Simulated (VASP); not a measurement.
# MgTl in VASP: a series of runs

Runs on MgTl. Level: LDA. Tasks: electric field gradients.

Everything below comes from runs of VASP 6.6.1. Logs are shortened: lines on timing, memory, paths and dates and some standing lists are left out, and cuts for length are marked.

## (1) The cell of the first run

The structure is trigonal, space group R-3m (No. 166). Conventional cell: a = 5.115 Å, b = 5.115 Å, c = 6.359 Å, α = 90.00°, β = 90.00°, γ = 120.00°. Mg (site symmetry -3m) has 8 Tl at 3.14 to 3.18 Å and 6 Mg at 3.64 Å within 4.1 Å. Tl (site symmetry -3m) has 8 Mg at 3.14 to 3.18 Å and 6 Tl at 3.64 Å within 4.1 Å.

## (2) Electric field gradients, LDA (equal xy, yz and zx shear strains of +1 %)

INCAR

```
ALGO = Normal
EDIFF = 1E-8
ENCUT = 520
GGA_COMPAT = False
ISIF = 2
ISMEAR = -1
LASPH = True
LCHARG = False
LEFG = True
LREAL = False
LWAVE = False
NBANDS = 14
NELM = 120
PREC = Accurate
SIGMA = 0.05
```

KPOINTS

```
k-points
0
Gamma
  9 9 9
```

POSCAR

```
MgTl
1.0
    3.6350000000      0.0181750000      0.0181750000
    0.0181750000      3.6350000000      0.0181750000
    0.0181750000      0.0181750000      3.6350000000
Mg Tl
1 1
Direct
    0.0000000000      0.0000000000      0.0000000000
    0.5000000000      0.5000000000      0.5000000000
```

Potentials or basis: VASP PAW LDA potentials, release 64 (Mg, Tl_d).

On the command line:

```sh
cat potpaw_LDA.64/Mg/POTCAR potpaw_LDA.64/Tl_d/POTCAR > POTCAR
mpirun -np 1 vasp_std > vasp.out
```

OUTCAR:

```text
EDIFF = 1E-8
   ENCUT = 520
   ISIF = 2
   ISMEAR = -1
   LASPH = True
   LREAL = False
   NELM = 120
   PREC = Accurate

 ion  position               nearest neighbor table
   1  0.000  0.000  0.000-   2 3.14   2 3.14   2 3.14   2 3.14   2 3.14   2 3.14   2 3.18   2 3.18

   2  0.500  0.500  0.500-   1 3.14   1 3.14   1 3.14   1 3.14   1 3.14   1 3.14   1 3.18   1 3.18

  LATTYP: Found a trigonal (rhomboedric) cell.
 ALAT       =     3.6350908739
 COS(alpha) =     0.0100244988

  Lattice vectors:

 A1 = (   3.6350000000,   0.0181750000,   0.0181750000)
 A2 = (   0.0181750000,   3.6350000000,   0.0181750000)
 A3 = (   0.0181750000,   0.0181750000,   3.6350000000)

Analysis of symmetry for initial positions (statically):
=====================================================================
 Subroutine PRICEL returns:
 Original cell was already a primitive cell.

 Routine SETGRP: Setting up the symmetry group for a
 trigonal (rhombohedral) supercell.

 Subroutine GETGRP returns: Found 12 space group operations
 (whereof 12 operations were pure point group operations)
 out of a pool of 12 trial point group operations.

The static configuration has the point symmetry D_3d.

Analysis of symmetry for dynamics (positions and initial velocities):
=====================================================================
 Subroutine PRICEL returns:
 Original cell was already a primitive cell.

 Routine SETGRP: Setting up the symmetry group for a
 trigonal (rhombohedral) supercell.

 Subroutine GETGRP returns: Found 12 space group operations
 (whereof 12 operations were pure point group operations)
 out of a pool of 12 trial point group operations.

The dynamic configuration has the point symmetry D_3d.

 Subroutine INISYM returns: Found 12 space group operations
 (whereof 12 operations are pure point group operations),
 and found     1 'primitive' translations

----------------------------------------------------------------------------------------

                                     Primitive cell

  volume of cell :      48.0265

  direct lattice vectors                    reciprocal lattice vectors
     3.635000000  0.018175000  0.018175000     0.275116851 -0.001368741 -0.001368741
     0.018175000  3.635000000  0.018175000    -0.001368741  0.275116851 -0.001368741
     0.018175000  0.018175000  3.635000000    -0.001368741 -0.001368741  0.275116851

  length of vectors
[... 129 lines left out ...]
 E-fermi :   5.4107     XC(G=0):  -9.9789

 val. band max:        5.4058578475   @ k =   0.4444   0.3333   0.3333
 cond. band min:       5.4356601469   @ k =  -0.3333   0.2222   0.1111
 fundamental gap:      0.0298022994
 Fermi energy:         5.4106875868

 k-point     1 :       0.0000    0.0000    0.0000
  band No.  band energies     occupation
      1      -6.4078      2.00000
      2      -6.4078      2.00000
      3      -6.0595      2.00000
      4      -6.0595      2.00000
      5      -6.0494      2.00000
      6      -4.2338      2.00000
      7       7.7280      0.00000
      8       7.7280      0.00000
      9       7.8296      0.00000
     10       8.6999      0.00000
     11      10.7228      0.00000
     12      10.7228      0.00000
     13      18.5951      0.00000
     14      18.8511      0.00000
[... 377 lines left out ...]
      1      -6.4026      2.00000
      2      -6.2571      2.00000
      3      -6.1663      2.00000
      4      -6.1622      2.00000
      5      -5.8796      2.00000
      6      -0.4094      2.00000
      7       2.8190      2.00000
      8       2.9316      2.00000
      9       5.4924      0.32637
     10      12.1355      0.00000
     11      13.3960      0.00000
     12      13.6791      0.00000
     13      14.1837      0.00000
     14      15.6278      0.00000

 [... further k-points ...]
[... 5 lines left out ...]
  --------------------------------------------------------------------------------------
  -------------------------------------------------------------------------------------
  Total       -0.8074019     -0.8074019     -0.8074019      0.0244456      0.0244456      0.0244456
  in kB      -26.9351604    -26.9351604    -26.9351604      0.8155110      0.8155110      0.8155110
  external PRESSURE =     -26.9351604 kB  Pullay stress =       0.0000000 kB

 VOLUME and BASIS-vectors are now :
 -----------------------------------------------------------------------------
  energy-cutoff  :      520.00
  volume of cell :       48.03
      direct lattice vectors                 reciprocal lattice vectors
     3.635000000  0.018175000  0.018175000     0.275116851 -0.001368741 -0.001368741
     0.018175000  3.635000000  0.018175000    -0.001368741  0.275116851 -0.001368741
     0.018175000  0.018175000  3.635000000    -0.001368741 -0.001368741  0.275116851

 POSITION                                       TOTAL-FORCE (eV/Angst)
 -----------------------------------------------------------------------------------
      0.00000      0.00000      0.00000        -0.000000     -0.000000      0.000000
      1.83567      1.83567      1.83567         0.000000      0.000000      0.000000
 -----------------------------------------------------------------------------------
    total drift:                                0.000000      0.000000      0.000000

  FREE ENERGIE OF THE ION-ELECTRON SYSTEM (eV)
  ---------------------------------------------------
  free  energy   TOTEN  =        -5.0527230269 eV

  energy  without entropy=       -5.0445133926  energy(sigma->0) =       -5.04861821

 Electric field gradients (V/A^2)
---------------------------------------------------------------------
 ion       V_xx      V_yy      V_zz      V_xy      V_xz      V_yz
---------------------------------------------------------------------
   1       0.000    -0.000     0.000     0.245     0.245     0.245
   2       0.000    -0.000     0.000     9.869     9.869     9.869
---------------------------------------------------------------------

 Electric field gradients after diagonalization (V/A^2)
 (convention: |V_zz| > |V_xx| > |V_yy|)
----------------------------------------------------------------------
 ion       V_xx      V_yy      V_zz     asymmetry (V_yy - V_xx)/ V_zz
----------------------------------------------------------------------
   1      -0.245    -0.245     0.490       0.000
   2      -9.869    -9.869    19.739       0.000
----------------------------------------------------------------------

           NMR quadrupolar parameters

 Cq : quadrupolar parameter    Cq=e*Q*V_zz/h
 eta: asymmetry parameters     (V_yy - V_xx)/ V_zz
 Q  : nuclear electric quadrupole moment in mb (millibarn)
----------------------------------------------------------------------
 ion       Cq(MHz)       eta       Q (mb)
----------------------------------------------------------------------
   1       0.001       0.000       1.000
   2       0.048       0.000       1.000
----------------------------------------------------------------------
```

stdout:

```text
POSCAR found type information on POSCAR MgTl
 POSCAR found :  2 types and       2 ions
 scaLAPACK will be used
 LDA part: xc-table for (Slater(with rela. corr.)+CA(PZ))
 , standard interpolation
 POSCAR, INCAR and KPOINTS ok, starting setup
 FFT: planning ... GRIDC
 FFT: planning ... GRID_SOFT
 FFT: planning ... GRID
 WAVECAR not read
 entering main loop
ion   1

ion   2
```

It took 42 s on 1 thread of Intel Xeon (Emerald Rapids), shared host; peak memory 0.19 GiB.

Results:

* Free energy: -5.0527 eV
* Pressure: -2.7 GPa
* Band gap on the k mesh: zero (an odd number of electrons rules out a gap without spin polarisation)
* Largest electric field gradient by atom: Mg +0.5; Tl +19.7 V/Å²

Electric field gradients, principal values (V/Å²):
| atom | least | middle | greatest (by size) |
| --- | --- | --- | --- |
| 1 Mg | -0.245 | -0.245 | 0.490 |
| 2 Tl | -9.869 | -9.869 | 19.739 |

Caveat: the cell differs from its parent crystal (equal xy, yz and zx shear strains of +1 %); without QUAD_EFG the Cq values of the log hold for a quadrupole moment of 1 mb, not for the nuclei; spin-orbit coupling is left out, which moves the levels of the heavy elements.

## (3) Electric field gradients, LDA (equal xx and yy strain of +1 %)

INCAR

```
PREC = Accurate
ENCUT = 520
EDIFF = 1E-8
ISMEAR = -1
SIGMA = 0.05
LREAL = F
LASPH = T
NELM = 120
ALGO = Normal
ISIF = 2
LWAVE = F
LCHARG = F
LEFG = T
NBANDS = 14
GGA_COMPAT = F
```

KPOINTS

```
Automatic mesh
0
Gamma
  9 9 9
```

POSCAR

```
MgTl
1.0
    3.6713500000      0.0000000000      0.0000000000
    0.0000000000      3.6713500000      0.0000000000
    0.0000000000      0.0000000000      3.6350000000
Mg Tl
1 1
Direct
    0.0000000000      0.0000000000      0.0000000000
    0.5000000000      0.5000000000      0.5000000000
```

Potentials or basis: VASP PAW LDA potentials, release 64 (Mg, Tl_d).

On the command line:

```sh
cat potpaw_LDA.64/Mg/POTCAR potpaw_LDA.64/Tl_d/POTCAR > POTCAR
mpirun -np 1 vasp_std > vasp.out
```

OUTCAR:

```text
PREC = Accurate
   ENCUT = 520
   EDIFF = 1E-8
   ISMEAR = -1
   LREAL = F
   LASPH = T
   NELM = 120
   ISIF = 2

 ion  position               nearest neighbor table
   1  0.000  0.000  0.000-   2 3.17   2 3.17   2 3.17   2 3.17   2 3.17   2 3.17   2 3.17   2 3.17

   2  0.500  0.500  0.500-   1 3.17   1 3.17   1 3.17   1 3.17   1 3.17   1 3.17   1 3.17   1 3.17

  LATTYP: Found a simple tetragonal cell.
 ALAT       =     3.6713500000
 C/A-ratio  =     0.9900990099

  Lattice vectors:

 A1 = (   3.6713500000,   0.0000000000,   0.0000000000)
 A2 = (   0.0000000000,   3.6713500000,   0.0000000000)
 A3 = (   0.0000000000,   0.0000000000,   3.6350000000)

Analysis of symmetry for initial positions (statically):
=====================================================================
 Subroutine PRICEL returns:
 Original cell was already a primitive cell.

 Routine SETGRP: Setting up the symmetry group for a
 simple tetragonal supercell.

 Subroutine GETGRP returns: Found 16 space group operations
 (whereof 16 operations were pure point group operations)
 out of a pool of 16 trial point group operations.

The static configuration has the point symmetry D_4h.

Analysis of symmetry for dynamics (positions and initial velocities):
=====================================================================
 Subroutine PRICEL returns:
 Original cell was already a primitive cell.

 Routine SETGRP: Setting up the symmetry group for a
 simple tetragonal supercell.

 Subroutine GETGRP returns: Found 16 space group operations
 (whereof 16 operations were pure point group operations)
 out of a pool of 16 trial point group operations.

The dynamic configuration has the point symmetry D_4h.

 Subroutine INISYM returns: Found 16 space group operations
 (whereof 16 operations are pure point group operations),
 and found     1 'primitive' translations

----------------------------------------------------------------------------------------

                                     Primitive cell

  volume of cell :      48.9955

  direct lattice vectors                    reciprocal lattice vectors
     3.671350000  0.000000000  0.000000000     0.272379370  0.000000000  0.000000000
     0.000000000  3.671350000  0.000000000     0.000000000  0.272379370  0.000000000
     0.000000000  0.000000000  3.635000000     0.000000000  0.000000000  0.275103164

  length of vectors
     3.671350000  3.671350000  3.635000000     0.272379370  0.272379370  0.275103164

  position of ions in fractional coordinates (direct lattice)
     0.000000000  0.000000000  0.000000000
     0.500000000  0.500000000  0.500000000

  ion indices of the primitive-cell ions
   primitive index   ion index
                 1           1
                 2           2

----------------------------------------------------------------------------------------

 KPOINTS: Automatic mesh

Automatic generation of k-mesh.
 Grid dimensions read from file:
 generate k-points for:    9    9    9

 Generating k-lattice:

[... 76 lines left out ...]
   ISMEAR =    -1;   SIGMA  =   0.05  broadening in eV -4-tet -1-fermi 0-gaus
   EFERMI_NEDOS =   21; number of points for ismear=-14 and -15
   IALGO  =     38    algorithm
   IMIX   =      4    mixing-type and parameters
     AMIX     =   0.40;   BMIX     =  1.00
     AMIX_MAG =   1.60;   BMIX_MAG =  1.00
  volume/ion in A,a.u.               =      24.50       165.32
  Fermi-wavevector in a.u.,A,eV,Ry     =   1.103367  2.085061 16.563982  1.217418
  Thomas-Fermi vector in A             =   2.239824
   LORBIT       =      0    0 simple, 1 ext, 2 COOP (PROOUT), +10 PAW based schemes
   GGA     = CA    functional components
   LHFCALC =     F    Hartree Fock is set to
   AEXX    =    0.0000 exact exchange contribution
   IVDW    =     0    specifies the selected vdW correction
   LEPSILON=     F    determine dielectric tensor
   LRPA    =     F    only Hartree local field effects (RPA)
 non-spin polarized calculation
  energy-cutoff  :      520.00
  volume of cell :       49.00
 maximum number of plane-waves:      1343
 NGX is ok and might be reduce to    28

 number of electron      14.9999996 magnetization

 Free energy of the ion-electron system (eV)
  ---------------------------------------------------
  ext. energy  EPLUGINS =         0.00000000
  ---------------------------------------------------
  free energy    TOTEN  =        -5.03473169 eV

  energy without entropy =       -5.02629345  energy(sigma->0) =       -5.03051257

 E-fermi :   5.2212     XC(G=0):  -9.8935

 val. band max:        5.2207967363   @ k =   0.3333   0.2222   0.1111
 cond. band min:       5.2379598432   @ k =   0.2222   0.1111   0.3333
 fundamental gap:      0.0171631069
 Fermi energy:         5.2212499966

 k-point     1 :       0.0000    0.0000    0.0000
  band No.  band energies     occupation
      1      -6.5508      2.00000
      2      -6.5373      2.00000
      3      -6.2146      2.00000
      4      -6.2098      2.00000
      5      -6.2098      2.00000
      6      -4.2881      2.00000
      7       7.4883      0.00000
      8       7.4883      0.00000
      9       7.7063      0.00000
     10       8.3469      0.00000
     11      10.4610      0.00000
     12      10.5652      0.00000
     13      18.3450      0.00000
     14      18.3455      0.00000
[... 377 lines left out ...]
      1      -6.4657      2.00000
      2      -6.3576      2.00000
      3      -6.3464      2.00000
      4      -6.2624      2.00000
      5      -6.2258      2.00000
      6      -2.0658      2.00000
      7       0.9285      2.00000
      8       7.8122      0.00000
      9       8.5504      0.00000
     10      10.1107      0.00000
     11      10.3765      0.00000
     12      13.2533      0.00000
     13      14.0211      0.00000
     14      14.7519      0.00000

 [... further k-points ...]
[... 5 lines left out ...]
  --------------------------------------------------------------------------------------
  -------------------------------------------------------------------------------------
  Total       -0.9902547     -0.9902547     -1.0819421      0.0000000      0.0000000      0.0000000
  in kB      -32.3818379    -32.3818379    -35.3800620      0.0000000      0.0000000      0.0000000
  external PRESSURE =     -33.3812459 kB  Pullay stress =       0.0000000 kB

 VOLUME and BASIS-vectors are now :
 -----------------------------------------------------------------------------
  energy-cutoff  :      520.00
  volume of cell :       49.00
      direct lattice vectors                 reciprocal lattice vectors
     3.671350000  0.000000000  0.000000000     0.272379370  0.000000000  0.000000000
     0.000000000  3.671350000  0.000000000     0.000000000  0.272379370  0.000000000
     0.000000000  0.000000000  3.635000000     0.000000000  0.000000000  0.275103164

 POSITION                                       TOTAL-FORCE (eV/Angst)
 -----------------------------------------------------------------------------------
      0.00000      0.00000      0.00000         0.000000      0.000000      0.000000
      1.83567      1.83567      1.81750         0.000000      0.000000      0.000000
 -----------------------------------------------------------------------------------
    total drift:                                0.000000      0.000000      0.000000

  FREE ENERGIE OF THE ION-ELECTRON SYSTEM (eV)
  ---------------------------------------------------
  free  energy   TOTEN  =        -5.0347316906 eV

  energy  without entropy=       -5.0262934474  energy(sigma->0) =       -5.03051257

 Electric field gradients (V/A^2)
---------------------------------------------------------------------
 ion       V_xx      V_yy      V_zz      V_xy      V_xz      V_yz
---------------------------------------------------------------------
   1       0.085     0.085    -0.170     0.000     0.000    -0.000
   2      -4.389    -4.389     8.779     0.000    -0.000    -0.000
---------------------------------------------------------------------

 Electric field gradients after diagonalization (V/A^2)
 (convention: |V_zz| > |V_xx| > |V_yy|)
----------------------------------------------------------------------
 ion       V_xx      V_yy      V_zz     asymmetry (V_yy - V_xx)/ V_zz
----------------------------------------------------------------------
   1       0.085     0.085    -0.170       0.000
   2      -4.389    -4.389     8.779       0.000
----------------------------------------------------------------------

           NMR quadrupolar parameters

 Cq : quadrupolar parameter    Cq=e*Q*V_zz/h
 eta: asymmetry parameters     (V_yy - V_xx)/ V_zz
 Q  : nuclear electric quadrupole moment in mb (millibarn)
----------------------------------------------------------------------
 ion       Cq(MHz)       eta       Q (mb)
----------------------------------------------------------------------
   1      -0.000       0.000       1.000
   2       0.021       0.000       1.000
----------------------------------------------------------------------
```

OSZICAR:

```text
N       E                     dE             d eps       ncg     rms          rms(c)
DAV:   1     0.535450650179E+02    0.53545E+02   -0.72574E+03  2236   0.899E+02
DAV:   2    -0.412468541963E+01   -0.57670E+02   -0.55513E+02  2460   0.194E+02
DAV:   3    -0.514005248455E+01   -0.10154E+01   -0.10126E+01  2658   0.223E+01
DAV:   4    -0.514537408567E+01   -0.53216E-02   -0.53213E-02  2574   0.182E+00
DAV:   5    -0.514544914764E+01   -0.75062E-04   -0.75062E-04  2712   0.206E-01    0.245E+00
DAV:   6    -0.506871480208E+01    0.76734E-01   -0.56274E-02  2466   0.196E+00    0.165E+00
DAV:   7    -0.503596834083E+01    0.32746E-01   -0.36257E-02  2502   0.149E+00    0.584E-01
DAV:   8    -0.503480605490E+01    0.11623E-02   -0.30439E-03  2756   0.375E-01    0.648E-02
DAV:   9    -0.503473452774E+01    0.71527E-04   -0.16329E-04  2376   0.801E-02    0.166E-02
DAV:  10    -0.503473178198E+01    0.27458E-05   -0.71654E-06  2706   0.172E-02    0.615E-03
DAV:  11    -0.503473172914E+01    0.52841E-07   -0.29462E-07  2528   0.376E-03    0.109E-03
DAV:  12    -0.503473169033E+01    0.38809E-07   -0.11312E-07  2550   0.256E-03    0.186E-04
DAV:  13    -0.503473169060E+01   -0.27330E-09   -0.23499E-09  1542   0.319E-04
   1 F= -.50347317E+01 E0= -.50305126E+01  d E =-.843824E-02
```

Run time: 30 s. Hardware: 1 thread of Intel Xeon (Emerald Rapids), shared host; peak memory 0.18 GiB.

What came out:

| Property | Result |
| --- | --- |
| Free energy | -5.0347 eV |
| Pressure | -3.3 GPa |
| Band gap on the k mesh | zero (an odd number of electrons rules out a gap without spin polarisation) |
| Largest electric field gradient by atom | Mg -0.2; Tl +8.8 V/Å² |

Levels at points of the mesh, in eV from the Fermi level:
| k point | band 5 | band 6 | band 7 | band 8 | band 9 | band 10 |
| --- | --- | --- | --- | --- | --- | --- |
| (0.00, 0.00, 0.00) | -11.43 | -9.51 | 2.27 | 2.27 | 2.49 | 3.13 |

Electric field gradients, principal values (V/Å²):
```tsv
atom	least	middle	greatest (by size)
1 Mg	0.085	0.085	-0.170
2 Tl	-4.389	-4.389	8.779
```

Caveat: the cell differs from its parent crystal (equal xx and yy strain of +1 %); the cell stands under tension; without QUAD_EFG the Cq values of the log hold for a quadrupole moment of 1 mb, not for the nuclei; spin-orbit coupling is left out, which moves the levels of the heavy elements.

(Continued in part 2 of 2.)

The gap in the log of VASP goes by the Fermi energy; the results here count the filled bands.